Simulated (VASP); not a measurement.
The system is Sr.

```xyz
1
Lattice="0.0000 3.0423 3.0423 3.0423 0.0000 3.0423 3.0423 3.0423 0.0000" Properties=species:S:1:pos:R:3 pbc="T T T"
Sr    0.0000    0.0000    0.0000
```

- Program: VASP 6.6.1
- Task: relaxation of cell and atoms
- Functional: LDA
- Potentials or basis: VASP PAW LDA potentials, release 64 (Sr_sv)
- Cutoff: 500 eV
- k mesh: 11 × 11 × 11
- Occupations: fermi-dirac, width 0.05 eV
- Spin: no spin polarisation

At the start: pressure -1.6 GPa; volume 56.32 Å³/atom.

Q: How do energy, volume and symmetry change on relaxing?

A: Over 4 steps the energy falls by 43.3 meV/atom and the volume is 48.54 Å³/atom (-13.8 %); space group Fm-3m (No. 225, to 0.1 Å) before and after.

The path:
```tsv
step	energy change (eV)	largest force (eV/Å)	pressure (GPa)	volume (Å³)
1	0.0000	0.0000	-1.60	56.32
2	-0.0344	0.0000	-0.82	51.87
3	-0.0432	0.0000	-0.10	48.92
4	-0.0433	0.0000	0.00	48.54
```

Final structure:
```
Sr
1.0
     0.00000    2.89521    2.89521
     2.89521    0.00000    2.89521
     2.89521    2.89521    0.00000
Sr
1
Direct
  0.00000 0.00000 0.00000
```

The LDA cell relaxation behind this needed 36 s of wall time on one MPI rank of Intel Xeon (Emerald Rapids). Launch command: `mpirun -np 1 vasp_std > vasp.out`. The host was shared with other jobs.
